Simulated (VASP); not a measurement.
Here is a VASP 6.6.1 calculation.

File POSCAR:

```
BN
1.0
    2.4714684672      0.0000000000      0.0000000000
   -1.2357342336      2.1403544772      0.0000000000
    0.0000000000      0.0000000000      3.9859195136
B N
2 2
Direct
    0.0000000000      0.0000000000      0.0000000000
    0.0000000000      0.0000000000      0.5000000000
    0.3333333333      0.6666666667      0.2500000000
    0.6666666667      0.3333333333      0.7500000000
```

The input INCAR.step1:

```
PREC     = Accurate       # precision mode
ENCUT    = 520            # plane-wave cutoff, eV
EDIFF    = 1E-5           # SCF threshold, eV
ISMEAR   = -1             # smearing method
SIGMA    = 0.02           # smearing width, eV
LREAL    = F              # projectors in reciprocal space
LASPH    = T              # aspherical terms in the spheres
NELM     = 60             # most SCF steps
ALGO     = Normal         # electronic algorithm
ISIF     = 2              # what is computed and relaxed
LWAVE    = T              # write WAVECAR
GGA      = PE             # functional
NBANDS   = 16             # bands
```

INCAR.step2

```
PREC     = Accurate       # precision mode
ENCUT    = 520            # plane-wave cutoff, eV
EDIFF    = 1E-7           # SCF threshold, eV
ISMEAR   = -1             # smearing method
SIGMA    = 0.02           # smearing width, eV
LREAL    = F              # projectors in reciprocal space
LASPH    = T              # aspherical terms in the spheres
NELM     = 60             # most SCF steps
ALGO     = Normal         # electronic algorithm
ISIF     = 2              # what is computed and relaxed
LWAVE    = F              # write WAVECAR
LCHARG   = T              # write CHGCAR
GGA      = PE             # functional
LHFCALC  = T              # exact exchange
HFSCREEN = 0.2079         # screening, 1/A
PRECFOCK = Normal       
LELF     = T              # ELF
LVHAR    = T            
ISTART   = 1            
NBANDS   = 16             # bands
```

Contents of KPOINTS:

```
regular mesh
0
Gamma
  9 9 4
```

Potentials or basis: VASP PAW PBE potentials, release 64 (B, N).

The run is started by

```sh
$ cat potpaw_PBE.64/B/POTCAR potpaw_PBE.64/N/POTCAR > POTCAR
$ cp INCAR.step1 INCAR
$ mpirun -np 1 vasp_std > vasp.out
$ cp INCAR.step2 INCAR
$ mpirun -np 1 vasp_std > vasp.out
```

(1) Predict the pressure.

(2) What does it give for the band gap on the k mesh?

Results:

(1) 0.2 GPa.

(2) 2.72 eV (least direct gap 6.90 eV).

Caveat: the PAW data sets were made with another functional, which shifts forces and pressure a little.

The HSE06 single point behind this (4 atoms in its input) needed 30 min on one MPI rank of Intel Xeon Platinum 8488C (Sapphire Rapids). The host was shared with other jobs, which can slow a run.
